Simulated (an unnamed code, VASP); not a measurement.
## AlP in VASP and in the unnamed code

POSCAR

```
AlP
1.0
    3.9177333256      0.0000000000      0.0000000000
   -1.9588666628      3.3928565852      0.0000000000
    0.0000000000      0.0000000000     24.6000000000
Al P
1 1
Direct
    0.3333333333      0.6666666667      0.3332996144
    0.6666666667      0.3333333333      0.3333670523
```

File INCAR.step1:

```
SYSTEM = AlP
PREC = Accurate
ENCUT = 400
EDIFF = 1E-5
ISMEAR = 0
SIGMA = 0.01
LREAL = .False.
LASPH = .True.
NELM = 120
ALGO = Normal
ISIF = 2
LWAVE = .True.
LDIPOL = .True.
IDIPOL = 3
DIPOL = 0.5 0.5 0.333
NBANDS = 11
GGA = PE
GGA_COMPAT = .False.
NELMDL = -8
```

INCAR.step2

```
SYSTEM = AlP
PREC = Accurate
ENCUT = 400
EDIFF = 1E-6
ISMEAR = 0
SIGMA = 0.01
LREAL = .False.
LASPH = .True.
NELM = 120
ALGO = Normal
ISIF = 2
LWAVE = .False.
LCHARG = .True.
LDIPOL = .True.
IDIPOL = 3
DIPOL = 0.5 0.5 0.333
GGA = PE
LHFCALC = .True.
HFSCREEN = 0.2079
PRECFOCK = Normal
LELF = .True.
LVHAR = .True.
LVACPOTAV = .True.
NBANDS = 11
ISTART = 1
GGA_COMPAT = .False.
```

Contents of KPOINTS:

```
regular mesh
0
Gamma
  6 6 1
  0 0 0
```

Input for the unnamed code:

```yaml
crystal:
  lattice:
    - [3.9177333256, 0.0, 0.0]
    - [-1.9588666628, 3.3928565852, 0.0]
    - [0.0, 0.0, 24.6]
  atoms:
    - { symbol: Al, position: [0.3333333333, 0.6666666667, 0.3332996144] }
    - { symbol: P, position: [0.6666666667, 0.3333333333, 0.3333670523] }
  periodic: [true, true, false]
kpoints:
  mp_grid: { grid: [6, 6, 1] }
hamiltonian:
  xc: hse06
scf:
  occupations: { method: fixed }
  n_extra_bands: 4
output:
  forces: true
  stress: true
  eigenvalues: true
```

Alike in both runs: task single point; functional HSE06; k mesh 6 × 6 × 1; no spin polarisation.

```csv
,VASP,unnamed code
version,VASP 6.6.1,unnamed code
potentials or method,"VASP PAW PBE potentials, release 64 (Al, P)","plane waves, PAW"
plane-wave cutoff (eV),400,420
occupations,"gaussian, width 0.01 eV",fixed
valence electrons in the cell,8,8
```

```csv
,VASP,unnamed code,unnamed code less VASP
gap on the k mesh at the Fermi level (eV),3.22,3.22,0.000
```

The unnamed code's warnings: stress exchange threshold loose, stress scf threshold loose.

Run times:

|  | VASP | unnamed code |
| --- | --- | --- |
| wall time | not given | 22 s |
| run on | 1 core | 4 threads |
| processor | Intel Xeon 8259CL | Arm Neoverse V1 |
| launch command | `mpirun -np 1 vasp_std > vasp.out` | `dft run input.yaml --threads 4 --pin off --max-ram 4608MiB --backend cpu --events-out ev --progress --plain --runs-dir out` |

Each time is that of a single run on a host shared with other jobs, which can slow it. A time includes anything else that the run computed. The unnamed code was a development build.
